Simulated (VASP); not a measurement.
# K8Ta5Nb3O24 (P1) in VASP: single point with PBEsol

Aim: the single point of K8Ta5Nb3O24 with PBEsol.

Everything below comes from runs of VASP 6.6.1. Logs are shortened: lines on timing, memory, paths and dates and some standing lists are left out, and cuts for length are marked.

## Step 1: The cell of the first run

The typed cell holds 40 atoms: a = 7.982 Å, b = 7.982 Å, c = 7.982 Å, α = 90.00°, β = 90.00°, γ = 90.00°.

## Step 2: Single point, PBEsol

Contents of INCAR:

```
SYSTEM = K8Ta5Nb3O24
ALGO     = Normal         ! electronic algorithm
EDIFF    = 1E-6           ! SCF threshold, eV
ENCUT    = 700            ! plane-wave cutoff, eV
GGA      = PS             ! functional
GGA_COMPAT= .FALSE.      
ISIF     = 2              ! what is computed and relaxed
ISMEAR   = -1             ! smearing method
ISYM     = -1           
LASPH    = .TRUE.         ! aspherical terms in the spheres
LCHARG   = .FALSE.        ! write CHGCAR
LREAL    = Auto         
LWAVE    = .FALSE.        ! write WAVECAR
NBANDS   = 181            ! bands
NELM     = 120            ! most SCF steps
PREC     = Accurate       ! precision mode
SIGMA    = 0.05           ! smearing width, eV
```

Contents of KPOINTS:

```
explicit points
1
Reciprocal
  0.25000000   0.25000000   0.25000000 1
```

Contents of POSCAR:

```
K8Ta5Nb3O24
1.0
    7.9822299709      0.0000000000      0.0000000000
    0.0000000000      7.9822299709      0.0000000000
    0.0000000000      0.0000000000      7.9822299709
K Nb Ta O
8 3 5 24
Direct
    0.0023240000      0.0025570000      0.0024960000
    0.0022340000      0.0025190000      0.5021170000
    0.0029240000      0.5021670000      0.0027050000
    0.0027420000      0.5026510000      0.5025800000
    0.5023250000      0.0025840000      0.0022270000
    0.5026520000      0.0025360000      0.5020960000
    0.5024130000      0.5018070000      0.0022930000
    0.5027990000      0.5021500000      0.5027990000
    0.2596100000      0.2561220000      0.2557980000
    0.7595990000      0.2560890000      0.2595710000
    0.7560940000      0.2561020000      0.7595500000
    0.2558090000      0.2526620000      0.7555520000
    0.2527110000      0.7559220000      0.2526840000
    0.2529040000      0.7526870000      0.7526720000
    0.7526370000      0.7558130000      0.2523340000
    0.7529360000      0.7558840000      0.7523950000
    0.2472760000      0.2484150000      0.9976960000
    0.2475200000      0.2483060000      0.4976870000
    0.2492050000      0.7482820000      0.9991380000
    0.2492280000      0.7483790000      0.4991340000
    0.7473720000      0.2476160000      0.9967710000
    0.7471640000      0.2475970000      0.4967720000
    0.7492340000      0.7476730000      0.9987140000
    0.7492530000      0.7476660000      0.4987470000
    0.9968940000      0.2474950000      0.2471200000
    0.9977510000      0.2483060000      0.7470160000
    0.9988090000      0.7476400000      0.2493170000
    0.9990950000      0.7482740000      0.7492630000
    0.4969250000      0.2474150000      0.2468730000
    0.4977530000      0.2482930000      0.7473030000
    0.4987680000      0.7476760000      0.2492270000
    0.4990880000      0.7483340000      0.7492750000
    0.2480280000      0.9978030000      0.2485960000
    0.2485150000      0.9985190000      0.7486650000
    0.2480800000      0.4977640000      0.2486750000
    0.2485310000      0.4985190000      0.7485770000
    0.7479540000      0.9975000000      0.2478170000
    0.7485850000      0.9978040000      0.7478810000
    0.7478530000      0.4974520000      0.2478120000
    0.7485680000      0.4977790000      0.7479120000
```

Potentials or basis: VASP PAW PBE potentials, release 64 (K_sv, Nb_sv, Ta_pv, O).

On the command line:

```console
$ cat potpaw_PBE.64/K_sv/POTCAR potpaw_PBE.64/Nb_sv/POTCAR potpaw_PBE.64/Ta_pv/POTCAR potpaw_PBE.64/O/POTCAR > POTCAR
$ mpirun -np 1 vasp_std > vasp.out
```

OUTCAR:

```text
SYSTEM = K8Ta5Nb3O24
   EDIFF = 1E-6
   ENCUT = 700
   GGA = PS
   ISIF = 2
   ISMEAR = -1
   ISYM = -1
   LASPH = .TRUE.
   LREAL = Auto
   NELM = 120
   PREC = Accurate

 ion  position               nearest neighbor table
   1  0.002  0.003  0.002-  25 2.76  17 2.77  33 2.78  37 2.82  34 2.82  21 2.82  19 2.83  26 2.83
                            27 2.83  28 2.86  23 2.87  38 2.87  11 3.42  16 3.44  15 3.44  13 3.44
   2  0.002  0.003  0.502-  26 2.77  18 2.77  34 2.78  33 2.82  38 2.82  25 2.82  22 2.82  20 2.83
                            28 2.83  27 2.87  24 2.87  37 2.87  10 3.41  15 3.44  16 3.44  13 3.44
   3  0.003  0.502  0.003-  35 2.77  27 2.78  19 2.78  17 2.81  25 2.82  23 2.82  28 2.82  36 2.82
                            39 2.82  40 2.87  26 2.88  21 2.88  11 3.39  12 3.45  14 3.46  13 3.47
   4  0.003  0.503  0.503-  36 2.78  20 2.78  28 2.78  27 2.81  24 2.81  26 2.82  18 2.82  35 2.82
                            40 2.82  39 2.88  25 2.88  22 2.88  10 3.38  14 3.46  16 3.47  13 3.47
   5  0.502  0.003  0.002-  29 2.76  21 2.77  37 2.77  38 2.83  30 2.83  33 2.83  17 2.83  23 2.83
                            31 2.83  32 2.86  34 2.86  19 2.86  12 3.43  13 3.44  16 3.44  15 3.44
   6  0.503  0.003  0.502-  22 2.76  30 2.77  38 2.78  37 2.82  29 2.82  34 2.83  18 2.83  32 2.83
                            24 2.83  20 2.87  31 2.87  33 2.87   9 3.42  13 3.44  15 3.44  16 3.44
   7  0.502  0.502  0.002-  39 2.77  23 2.78  31 2.78  29 2.82  21 2.82  32 2.82  19 2.82  40 2.83
                            35 2.83  36 2.87  30 2.87  17 2.87   9 3.42  11 3.42  12 3.42  14 3.46
   8  0.503  0.502  0.503-  40 2.77  24 2.78  32 2.78  30 2.81  22 2.82  31 2.82  20 2.82  36 2.82
                            39 2.82  35 2.87  18 2.87  29 2.88   9 3.39  12 3.45  14 3.46  16 3.47
   9  0.260  0.256  0.256-  29 1.90  35 1.93  18 1.93  17 2.06  33 2.06  25 2.10   8 3.39   7 3.42
                             6 3.42
  10  0.760  0.256  0.260-  22 1.90  25 1.90  39 1.93  37 2.07  29 2.10  21 2.10   4 3.38   2 3.41

  11  0.756  0.256  0.760-  21 1.90  40 1.93  26 1.93  38 2.06  30 2.07  22 2.10   3 3.39   7 3.42
                             1 3.42
  12  0.256  0.253  0.756-  30 1.93  17 1.93  36 1.96  34 2.03  18 2.06  26 2.06   7 3.42   5 3.43
                             8 3.45   3 3.45   6 3.46   1 3.46   4 3.48   2 3.49
  13  0.253  0.756  0.253-  33 1.93  31 1.97  20 1.97  19 2.02  27 2.03  35 2.06   6 3.44   2 3.44
                             5 3.44   1 3.44   4 3.47   3 3.47   8 3.47   7 3.48
  14  0.253  0.753  0.753-  34 1.96  32 1.97  19 1.97  20 2.02  28 2.03  36 2.03   5 3.45   7 3.46
                             6 3.46   1 3.46   4 3.46   8 3.46   3 3.46   2 3.46
  15  0.753  0.756  0.252-  37 1.93  27 1.97  24 1.97  23 2.03  31 2.03  39 2.06   2 3.44   1 3.44
                             6 3.44   5 3.44   4 3.47   3 3.47   8 3.47   7 3.48
  16  0.753  0.756  0.752-  38 1.93  28 1.97  23 1.97  24 2.03  32 2.03  40 2.06   1 3.44   2 3.44
                             5 3.44   6 3.44   4 3.47   8 3.47   3 3.47   7 3.48
  17  0.247  0.248  0.998-  12 1.93   9 2.06   1 2.77   3 2.81   5 2.83   7 2.87
  18  0.248  0.248  0.498-   9 1.93  12 2.06   2 2.77   4 2.82   6 2.83   8 2.87
  19  0.249  0.748  0.999-  14 1.97  13 2.02   3 2.78   7 2.82   1 2.83   5 2.86
  20  0.249  0.748  0.499-  13 1.97  14 2.02   4 2.78   8 2.82   2 2.83   6 2.87
  21  0.747  0.248  0.997-  11 1.90  10 2.10   5 2.77   7 2.82   1 2.82   3 2.88
  22  0.747  0.248  0.497-  10 1.90  11 2.10   6 2.76   8 2.82   2 2.82   4 2.88
[... 16 lines left out ...]
  39  0.748  0.497  0.248-  10 1.93  15 2.06   7 2.77   8 2.82   3 2.82   4 2.88
  40  0.749  0.498  0.748-  11 1.93  16 2.06   8 2.77   4 2.82   7 2.83   3 2.87

IMPORTANT INFORMATION: All symmetrisations will be switched off!
NOSYMM: (Re-)initialisation of all symmetry stuff for point group C_1.

----------------------------------------------------------------------------------------

                                     Primitive cell

  volume of cell :     508.5957

  direct lattice vectors                    reciprocal lattice vectors
     7.982229971  0.000000000  0.000000000     0.125278275  0.000000000  0.000000000
     0.000000000  7.982229971  0.000000000     0.000000000  0.125278275  0.000000000
     0.000000000  0.000000000  7.982229971     0.000000000  0.000000000  0.125278275

  length of vectors
     7.982229971  7.982229971  7.982229971     0.125278275  0.125278275  0.125278275

  position of ions in fractional coordinates (direct lattice)
     0.002324000  0.002557000  0.002496000
     0.002234000  0.002519000  0.502117000
     0.002924000  0.502167000  0.002705000
     0.002742000  0.502651000  0.502580000
     0.502325000  0.002584000  0.002227000
     0.502652000  0.002536000  0.502096000
[... 32 lines left out ...]
     0.747853000  0.497452000  0.247812000
     0.748568000  0.497779000  0.747912000

  ion indices of the primitive-cell ions
   primitive index   ion index
                 1           1
                 2           2
                 3           3
                 4           4
                 5           5
                 6           6
[... 32 lines left out ...]
                39          39
                40          40

----------------------------------------------------------------------------------------

 KPOINTS: explicit points

Read explicit list of k-points.

 Found      1 k-points:

 Following reciprocal coordinates:
            Coordinates               Weight
  0.250000  0.250000  0.250000      1.000000
   k-points           NKPTS =      1   k-points in BZ     NKDIM =      1   number of bands    NBANDS=    181
   number of dos      NEDOS =    301   number of ions     NIONS =     40
   total plane-waves  NPLWV = 343000
   dimension x,y,z NGX =    70 NGY =   70 NGZ =   70
   dimension x,y,z NGXF=   140 NGYF=  140 NGZF=  140
   ions per type =               8   3   5  24
   NGX,Y,Z   is equivalent  to a cutoff of  14.58, 14.58, 14.58 a.u.
   NGXF,Y,Z  is equivalent  to a cutoff of  29.16, 29.16, 29.16 a.u.
 SYSTEM =  K8Ta5Nb3O24
   PREC   = accura    normal or accurate (medium, high low for compatibility)
   ISTART =      0    job   : 0-new  1-cont  2-samecut
   ICHARG =      2    charge: 1-file 2-atom 10-const
   ISPIN  =      1    spin polarized calculation?
   LNONCOLLINEAR =      F non collinear calculations
   LSORBIT =      F    spin-orbit coupling
   LASPH  =      T    aspherical Exc in radial PAW
   ENCUT  =  700.0 eV  51.45 Ry    7.17 a.u.  17.22 17.22 17.22*2*pi/ulx,y,z
   NELM   =    120;   NELMIN=  2; NELMDL= -5     # of ELM steps
   EDIFF  = 0.1E-05   stopping-criterion for ELM
   LREAL  =      T    real-space projection
   EDIFFG = 0.1E-04   stopping-criterion for IOM
   NSW    =      0    number of steps for IOM
   IBRION =     -1    ionic relax: 0-MD 1-quasi-New 2-CG
   NFREE  =      0    steps in history (QN), initial steepest desc. (CG)
   ISIF   =      2    stress and relaxation
   ISYM   =     -1    0-nonsym 1-usesym 2-fastsym
   POTIM  = 0.5000    time-step for ionic-motion
   TEBEG  =    0.0;   TEEND  =   0.0 temperature during run
   PSTRESS=    0.0 pullay stress
   NELECT =     310.0000    total number of electrons
   NUPDOWN=      -1.0000    fix difference up-down
   EMIN   =  10.00;   EMAX   =-10.00  energy-range for DOS
   EFERMI =   0.00;   METHOD = LEGACY
   ISMEAR =    -1;   SIGMA  =   0.05  broadening in eV -4-tet -1-fermi 0-gaus
   EFERMI_NEDOS =   21; number of points for ismear=-14 and -15
   IALGO  =     38    algorithm
   IMIX   =      4    mixing-type and parameters
     AMIX     =   0.40;   BMIX     =  1.00
     AMIX_MAG =   1.60;   BMIX_MAG =  1.00
  volume/ion in A,a.u.               =      12.71        85.80
  Fermi-wavevector in a.u.,A,eV,Ry     =   1.388048  2.623030 26.214036  1.926677
  Thomas-Fermi vector in A             =   2.512211
   LORBIT       =      0    0 simple, 1 ext, 2 COOP (PROOUT), +10 PAW based schemes
   GGA     = PS    functional components
   LHFCALC =     F    Hartree Fock is set to
   AEXX    =    0.0000 exact exchange contribution
   IVDW    =     0    specifies the selected vdW correction
   LEPSILON=     F    determine dielectric tensor
   LRPA    =     F    only Hartree local field effects (RPA)
 non-spin polarized calculation
  energy-cutoff  :      700.00
  volume of cell :      508.60
 maximum number of plane-waves:     21404
 NGX is ok and might be reduce to    70

 number of electron     310.0000004 magnetization

 Free energy of the ion-electron system (eV)
  ---------------------------------------------------
  ext. energy  EPLUGINS =         0.00000000
  ---------------------------------------------------
  free energy    TOTEN  =      -337.07142068 eV

  energy without entropy =     -337.07142068  energy(sigma->0) =     -337.07142068

 E-fermi :   3.4378     XC(G=0): -11.1142

 val. band max:        2.0538600013   @ k =   0.2500   0.2500   0.2500
 cond. band min:       5.0111190076   @ k =   0.2500   0.2500   0.2500
 fundamental gap:      2.9572590063
 Fermi energy:         3.4378389286

 k-point     1 :       0.2500    0.2500    0.2500
  band No.  band energies     occupation
      1     -52.4155      2.00000
      2     -52.4139      2.00000
      3     -52.3824      2.00000
      4     -31.8559      2.00000
      5     -31.8513      2.00000
      6     -31.8474      2.00000
[... 159 lines left out ...]
    166       6.6318      0.00000
    167       6.6816      0.00000
 [bands above 167 left out]

------------------------ aborting loop because EDIFF is reached ----------------------------------------

  FORCE on cell =-STRESS in cart. coord.  units (eV):
  Direction    XX          YY          ZZ          XY          YZ          ZX
  --------------------------------------------------------------------------------------
  -------------------------------------------------------------------------------------
  Total        1.0393334      0.9068695      0.9718443     -1.2592608     -1.2653193     -1.2050766
  in kB        3.2741062      2.8568186      3.0615021     -3.9669212     -3.9860066     -3.7962301
  external PRESSURE =       3.0641423 kB  Pullay stress =       0.0000000 kB

 VOLUME and BASIS-vectors are now :
 -----------------------------------------------------------------------------
  energy-cutoff  :      700.00
  volume of cell :      508.60
      direct lattice vectors                 reciprocal lattice vectors
     7.982229971  0.000000000  0.000000000     0.125278275  0.000000000  0.000000000
     0.000000000  7.982229971  0.000000000     0.000000000  0.125278275  0.000000000
     0.000000000  0.000000000  7.982229971     0.000000000  0.000000000  0.125278275

 POSITION                                       TOTAL-FORCE (eV/Angst)
 -----------------------------------------------------------------------------------
      0.01855      0.02041      0.01992        -0.004927     -0.000442     -0.001653
      0.01783      0.02011      4.00801        -0.002125     -0.004193     -0.004383
      0.02334      4.00841      0.02159        -0.010737     -0.006151     -0.004105
      0.02189      4.01228      4.01171        -0.006983     -0.014081     -0.006231
      4.00967      0.02063      0.01778        -0.000850     -0.001947     -0.004610
      4.01228      0.02024      4.00785        -0.004048     -0.001872     -0.002039
[... 32 lines left out ...]
      5.96953      3.97078      1.97809         0.006056     -0.047522      0.004558
      5.97524      3.97339      5.97001         0.003130     -0.049681      0.003111
 -----------------------------------------------------------------------------------
    total drift:                               -0.007264      0.009769      0.003375

  FREE ENERGIE OF THE ION-ELECTRON SYSTEM (eV)
  ---------------------------------------------------
  free  energy   TOTEN  =      -337.0714206802 eV

  energy  without entropy=     -337.0714206802  energy(sigma->0) =     -337.07142068
```

It took 2.8 min on 1 thread of AMD EPYC 9R45 (Zen 5), shared host; peak memory 0.73 GiB.

What came out:

| Property | Result |
| --- | --- |
| Free energy | -337.0714 eV |
| Pressure | 0.3 GPa |
| Largest force | 0.117 eV/Å |
| Band gap on the k mesh | 2.96 eV |

Forces on the atoms (eV/Å):
```
K   -0.005  0.000 -0.002
K   -0.002 -0.004 -0.004
K   -0.011 -0.006 -0.004
K   -0.007 -0.014 -0.006
K   -0.001 -0.002 -0.005
K   -0.004 -0.002 -0.002
K   -0.001 -0.001 -0.003
K   -0.003 -0.006 -0.011
Nb  -0.014 -0.008  0.004
Nb  -0.012 -0.009 -0.019
Nb  -0.004 -0.004 -0.019
Ta  -0.060 -0.037 -0.053
Ta  -0.024 -0.062 -0.016
Ta  -0.025 -0.027 -0.013
Ta  -0.022 -0.075 -0.015
Ta  -0.028 -0.060 -0.012
O    0.003  0.005  0.107
O    0.003  0.005 -0.053
O    0.002  0.001  0.018
O    0.002  0.001  0.019
O    0.004  0.004  0.014
O    0.008  0.005  0.010
O    0.002  0.002  0.022
O    0.000  0.003  0.017
O    0.012  0.010  0.012
O   -0.048  0.006  0.012
O    0.021  0.003 -0.005
O    0.024  0.001 -0.003
O    0.012  0.012  0.012
O    0.114  0.007  0.003
O    0.026  0.001 -0.001
O    0.023 -0.001 -0.003
O   -0.002  0.112  0.000
O    0.000  0.026 -0.007
O    0.002 -0.048 -0.001
O    0.002  0.028 -0.004
O    0.003  0.117  0.003
O    0.005  0.113  0.001
O    0.006 -0.048  0.005
O    0.003 -0.050  0.003
```

Stress tensor (GPa, compression positive):
```
 0.33 -0.40 -0.38
-0.40  0.29 -0.40
-0.38 -0.40  0.31
```

Levels at points of the mesh, in eV from the valence-band top:
| k point | band 153 | band 154 | band 155 | band 156 | band 157 | band 158 |
| --- | --- | --- | --- | --- | --- | --- |
| (0.25, 0.25, 0.25) | -0.08 | -0.08 | 0.00 | 2.96 | 2.99 | 3.04 |

Caveat: the PAW data sets were made with another functional, which shifts forces and pressure a little; spin-orbit coupling is left out, which moves the levels of the heavy elements; a shifted mesh leaves out Γ, where band edges can lie. A k mesh can miss the band edges.
